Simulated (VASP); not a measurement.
# HfS2 in VASP: further runs

Runs on HfS2. Level: PBE+D3(BJ). Tasks: single point.

Program: VASP 6.6.1. These are calculated values, not measurements. Logs are shortened: lines on timing, memory, paths and dates and some standing lists are left out, and cuts for length are marked.

### 1 The cell of the first run

The cell holds a slab with vacuum, 3 atoms: a = 3.474 Å, b = 3.474 Å, c = 31.825 Å, α = 90.00°, β = 90.00°, γ = 120.00°.

### 2 Single point, PBE+D3(BJ)

Contents of INCAR:

```
SYSTEM = HfS2
ALGO = Normal
DIPOL = 0.5 0.5 0.500
EDIFF = 1E-6
ENCUT = 400
GGA = PE
GGA_COMPAT = .False.
IDIPOL = 3
ISIF = 2
ISMEAR = 0
IVDW = 12
LASPH = .True.
LCHARG = .True.
LDIPOL = .True.
LELF = .True.
LREAL = .False.
LVACPOTAV = .True.
LVHAR = .True.
LWAVE = .False.
NBANDS = 18
NELM = 120
NELMDL = -8
PREC = Accurate
SIGMA = 0.02
```

Contents of KPOINTS:

```
k-points
0
Gamma
  9 9 1
  0 0 0
```

Contents of POSCAR:

```
HfS2
1.0
    3.4740000000      0.0000000000      0.0000000000
   -1.7370000000      3.0085722528      0.0000000000
    0.0000000000      0.0000000000     31.8247012176
S Hf
2 1
Direct
    0.6666666667      0.3333333333      0.4518927141
    0.3333333333      0.6666666667      0.5481072859
    0.0000000000      0.0000000000      0.5000000000
```

Potentials or basis: VASP PAW PBE potentials, release 64 (S, Hf_pv).

Run with:

```bash
$ cat potpaw_PBE.64/S/POTCAR potpaw_PBE.64/Hf_pv/POTCAR > POTCAR
$ mpirun -np 1 vasp_std > vasp.out
```

OUTCAR:

```text
SYSTEM = HfS2
   EDIFF = 1E-6
   ENCUT = 400
   GGA = PE
   ISIF = 2
   ISMEAR = 0
   IVDW = 12
   LASPH = .True.
   LREAL = .False.
   NELM = 120
   NELMDL = -8
   PREC = Accurate
 IVDW          = 12

 ion  position               nearest neighbor table
   1  0.667  0.333  0.452-   3 2.52   3 2.52   3 2.52
   2  0.333  0.667  0.548-   3 2.52   3 2.52   3 2.52
   3  0.000  0.000  0.500-   1 2.52   2 2.52   1 2.52   2 2.52   1 2.52   2 2.52

  LATTYP: Found a hexagonal cell.
 ALAT       =     3.4740000000
 C/A-ratio  =     9.1608236090

  Lattice vectors:

 A1 = (   3.4740000000,   0.0000000000,   0.0000000000)
 A2 = (  -1.7370000000,   3.0085722528,   0.0000000000)
 A3 = (   0.0000000000,   0.0000000000,  31.8247012176)

Analysis of symmetry for initial positions (statically):
=====================================================================
 Subroutine PRICEL returns:
 Original cell was already a primitive cell.

 Routine SETGRP: Setting up the symmetry group for a
 hexagonal supercell.

 Subroutine GETGRP returns: Found 12 space group operations
 (whereof 12 operations were pure point group operations)
 out of a pool of 24 trial point group operations.

The static configuration has the point symmetry D_3d.

Analysis of symmetry for dynamics (positions and initial velocities):
=====================================================================
 Subroutine PRICEL returns:
 Original cell was already a primitive cell.

 Routine SETGRP: Setting up the symmetry group for a
 hexagonal supercell.

 Subroutine GETGRP returns: Found 12 space group operations
 (whereof 12 operations were pure point group operations)
 out of a pool of 24 trial point group operations.

The dynamic configuration has the point symmetry D_3d.

 Subroutine INISYM returns: Found 12 space group operations
 (whereof 12 operations are pure point group operations),
 and found     1 'primitive' translations

----------------------------------------------------------------------------------------

                                     Primitive cell

  volume of cell :     332.6248

  direct lattice vectors                    reciprocal lattice vectors
     3.474000000  0.000000000  0.000000000     0.287852619  0.166191787  0.000000000
    -1.737000000  3.008572253  0.000000000     0.000000000  0.332383575  0.000000000
     0.000000000  0.000000000 31.824701218     0.000000000  0.000000000  0.031422133

  length of vectors
     3.474000000  3.474000000 31.824701218     0.332383575  0.332383575  0.031422133

  position of ions in fractional coordinates (direct lattice)
     0.666666667  0.333333333  0.451892714
     0.333333333  0.666666667  0.548107286
     0.000000000  0.000000000  0.500000000

  ion indices of the primitive-cell ions
   primitive index   ion index
                 1           1
                 2           2
                 3           3

----------------------------------------------------------------------------------------

 KPOINTS: k-points

Automatic generation of k-mesh.
 Grid dimensions read from file:
 generate k-points for:    9    9    1

 Generating k-lattice:

  Cartesian coordinates                     Fractional coordinates (reciprocal lattice)
     0.031983624  0.018465754  0.000000000     0.111111111  0.000000000  0.000000000
     0.000000000  0.036931508  0.000000000     0.000000000  0.111111111  0.000000000
     0.000000000  0.000000000  0.031422133     0.000000000  0.000000000  1.000000000

  Length of vectors
     0.036931508  0.036931508  0.031422133

  Shift w.r.t. Gamma in fractional coordinates (k-lattice)
     0.000000000  0.000000000  0.000000000

 Subroutine IBZKPT returns following result:
 ===========================================

 Found     12 irreducible k-points:

 Following reciprocal coordinates:
            Coordinates               Weight
  0.000000  0.000000  0.000000      1.000000
  0.111111  0.000000  0.000000      6.000000
  0.222222 -0.000000  0.000000      6.000000
  0.333333 -0.000000  0.000000      6.000000
  0.444444 -0.000000  0.000000      6.000000
  0.111111  0.111111  0.000000      6.000000
  0.222222  0.111111  0.000000     12.000000
  0.333333  0.111111  0.000000     12.000000
  0.444444  0.111111  0.000000      6.000000
  0.222222  0.222222  0.000000      6.000000
  0.333333  0.222222  0.000000     12.000000
  0.333333  0.333333  0.000000      2.000000
   k-points           NKPTS =     12   k-points in BZ     NKDIM =     12   number of bands    NBANDS=     18
   number of dos      NEDOS =    301   number of ions     NIONS =      3
   total plane-waves  NPLWV = 120960
   dimension x,y,z NGX =    24 NGY =   24 NGZ =  210
   dimension x,y,z NGXF=    48 NGYF=   48 NGZF=  420
   ions per type =               2   1
   NGX,Y,Z   is equivalent  to a cutoff of  11.49, 11.49, 10.97 a.u.
   NGXF,Y,Z  is equivalent  to a cutoff of  22.97, 22.97, 21.94 a.u.
 SYSTEM =  HfS2
   PREC   = accura    normal or accurate (medium, high low for compatibility)
   ISTART =      0    job   : 0-new  1-cont  2-samecut
   ICHARG =      2    charge: 1-file 2-atom 10-const
   ISPIN  =      1    spin polarized calculation?
   LNONCOLLINEAR =      F non collinear calculations
   LSORBIT =      F    spin-orbit coupling
   LASPH  =      T    aspherical Exc in radial PAW
   ENCUT  =  400.0 eV  29.40 Ry    5.42 a.u.   5.67  5.67 51.90*2*pi/ulx,y,z
   NELM   =    120;   NELMIN=  2; NELMDL= -8     # of ELM steps
   EDIFF  = 0.1E-05   stopping-criterion for ELM
   LREAL  =      F    real-space projection
   EDIFFG = 0.1E-04   stopping-criterion for IOM
   NSW    =      0    number of steps for IOM
   IBRION =     -1    ionic relax: 0-MD 1-quasi-New 2-CG
   NFREE  =      0    steps in history (QN), initial steepest desc. (CG)
   ISIF   =      2    stress and relaxation
   ISYM   =      2    0-nonsym 1-usesym 2-fastsym
   POTIM  = 0.5000    time-step for ionic-motion
   TEBEG  =    0.0;   TEEND  =   0.0 temperature during run
   PSTRESS=    0.0 pullay stress
   NELECT =      22.0000    total number of electrons
   NUPDOWN=      -1.0000    fix difference up-down
   EMIN   =  10.00;   EMAX   =-10.00  energy-range for DOS
   EFERMI =   0.00;   METHOD = LEGACY
   ISMEAR =     0;   SIGMA  =   0.02  broadening in eV -4-tet -1-fermi 0-gaus
   EFERMI_NEDOS =   21; number of points for ismear=-14 and -15
   IALGO  =     38    algorithm
   IMIX   =      4    mixing-type and parameters
     AMIX     =   0.40;   BMIX     =  1.00
     AMIX_MAG =   1.60;   BMIX_MAG =  1.00
  volume/ion in A,a.u.               =     110.87       748.22
  Fermi-wavevector in a.u.,A,eV,Ry     =   0.662060  1.251112  5.963757  0.438324
  Thomas-Fermi vector in A             =   1.735013
   LORBIT       =      0    0 simple, 1 ext, 2 COOP (PROOUT), +10 PAW based schemes
   GGA     = PE    functional components
   LHFCALC =     F    Hartree Fock is set to
   AEXX    =    0.0000 exact exchange contribution
   IVDW    =    12    specifies the selected vdW correction
   LEPSILON=     F    determine dielectric tensor
   LRPA    =     F    only Hartree local field effects (RPA)
 non-spin polarized calculation
 Gauss-broadening in eV      SIGMA  =   0.02
  energy-cutoff  :      400.00
  volume of cell :      332.62
 maximum number of plane-waves:      6077
 NGX is ok and might be reduce to    24

 number of electron      22.0000000 magnetization

 dipolmoment           0.000000      0.000000     -0.000000 electrons x Angstroem

 Free energy of the ion-electron system (eV)
  ---------------------------------------------------
  ext. energy  EPLUGINS =         0.00000000
  ---------------------------------------------------
  free energy    TOTEN  =       -22.75226869 eV

  energy without entropy =      -22.75226869  energy(sigma->0) =      -22.75226869

 E-fermi :  -3.9039     XC(G=0):  -2.2175

 val. band max:       -4.0717970949   @ k =   0.0000   0.0000   0.0000
 cond. band min:      -3.4244395017   @ k =   0.4444  -0.0000   0.0000
 fundamental gap:      0.6473575932
 Fermi energy:        -3.9039370812

 k-point     1 :       0.0000    0.0000    0.0000
  band No.  band energies     occupation
      1     -34.7741      2.00000
      2     -34.6386      2.00000
      3     -34.6386      2.00000
      4     -17.4072      2.00000
      5     -16.0531      2.00000
      6      -8.8527      2.00000
[... 10 lines left out ...]
     17       1.3390      0.00000
     18       1.5214      0.00000

 k-point     2 :       0.1111    0.0000    0.0000
  band No.  band energies     occupation
      1     -34.7669      2.00000
      2     -34.6743      2.00000
      3     -34.6466      2.00000
      4     -17.2445      2.00000
      5     -16.0431      2.00000
      6      -8.6590      2.00000
[... 10 lines left out ...]
     17       1.5373      0.00000
     18       1.8170      0.00000

 k-point     3 :       0.2222   -0.0000    0.0000
  band No.  band energies     occupation
      1     -34.7642      2.00000
      2     -34.7479      2.00000
      3     -34.6667      2.00000
      4     -16.8129      2.00000
      5     -16.0107      2.00000
      6      -8.2013      2.00000
[... 10 lines left out ...]
     17       2.3027      0.00000
     18       2.5123      0.00000

 k-point     4 :       0.3333   -0.0000    0.0000
  band No.  band energies     occupation
      1     -34.8626      2.00000
      2     -34.7277      2.00000
      3     -34.6894      2.00000
      4     -16.3329      2.00000
      5     -15.8947      2.00000
      6      -8.4877      2.00000
[... 123 lines left out ...]
      4     -16.0203      2.00000
      5     -15.9271      2.00000
      6      -8.2929      2.00000
[... 10 lines left out ...]
     17       3.5235      0.00000
     18       3.8420      0.00000

 k-point    11 :       0.3333    0.2222    0.0000
  band No.  band energies     occupation
      1     -34.8886      2.00000
      2     -34.7780      2.00000
      3     -34.7084      2.00000
      4     -15.9092      2.00000
      5     -15.6855      2.00000
      6      -8.6611      2.00000
[... 10 lines left out ...]
     17       3.5453      0.00000
     18       3.9358      0.00000

 k-point    12 :       0.3333    0.3333    0.0000
  band No.  band energies     occupation
      1     -34.8440      2.00000
      2     -34.8440      2.00000
      3     -34.7049      2.00000
      4     -15.7374      2.00000
      5     -15.7374      2.00000
      6      -8.1544      2.00000
[... 10 lines left out ...]
     17       3.5384      0.00000
     18       5.0552      0.00000

------------------------ aborting loop because EDIFF is reached ----------------------------------------

 Edisp (eV)   -0.73710

 E8    (eV) :    -0.3388

  FORCE on cell =-STRESS in cart. coord.  units (eV):
  Direction    XX          YY          ZZ          XY          YZ          ZX
  --------------------------------------------------------------------------------------
  -------------------------------------------------------------------------------------
  Total       2.53040     2.53040    -0.76503     0.00000     0.00000     0.00000
  in kB      12.18835    12.18835    -3.68495     0.00000     0.00000     0.00000
  external pressure =        6.90 kB  Pullay stress =        0.00 kB

 VOLUME and BASIS-vectors are now :
 -----------------------------------------------------------------------------
  energy-cutoff  :      400.00
  volume of cell :      332.62
      direct lattice vectors                 reciprocal lattice vectors
     3.474000000  0.000000000  0.000000000     0.287852619  0.166191787  0.000000000
    -1.737000000  3.008572253  0.000000000     0.000000000  0.332383575  0.000000000
     0.000000000  0.000000000 31.824701218     0.000000000  0.000000000  0.031422133

 POSITION                                       TOTAL-FORCE (eV/Angst)
 -----------------------------------------------------------------------------------
      1.73700      1.00286     14.38135        -0.000000     -0.000000      0.241033
     -0.00000      2.00571     17.44335         0.000000      0.000000     -0.241033
      0.00000      0.00000     15.91235         0.000000      0.000000      0.000000
 -----------------------------------------------------------------------------------
    total drift:                                0.000000     -0.000000      0.000000

  FREE ENERGIE OF THE ION-ELECTRON SYSTEM (eV)
  ---------------------------------------------------
  free  energy   TOTEN  =       -23.4893683582 eV

  energy  without entropy=      -23.4893683582  energy(sigma->0) =      -23.48936836

 vacuum level on the upper side and lower side of the slab         1.882         1.882
```

It took 96 s on 1 thread of Intel Xeon 8481C, shared host; peak memory 0.34 GiB.

Results:

- Free energy: -23.4894 eV
- Largest force: 0.241 eV/Å
- Band gap on the k mesh: 0.65 eV (least direct gap 1.71 eV)
- Dispersion energy per atom: -0.246 eV

Forces in eV/Å, atoms in the order of the input:
```
S    0.000  0.000  0.241
S    0.000  0.000 -0.241
Hf   0.000  0.000  0.000
```

Caveat: semilocal functionals underestimate gaps, and a narrow one can read as zero; spin-orbit coupling is left out, which moves the levels of the heavy elements.

[end of part 1 of 2]
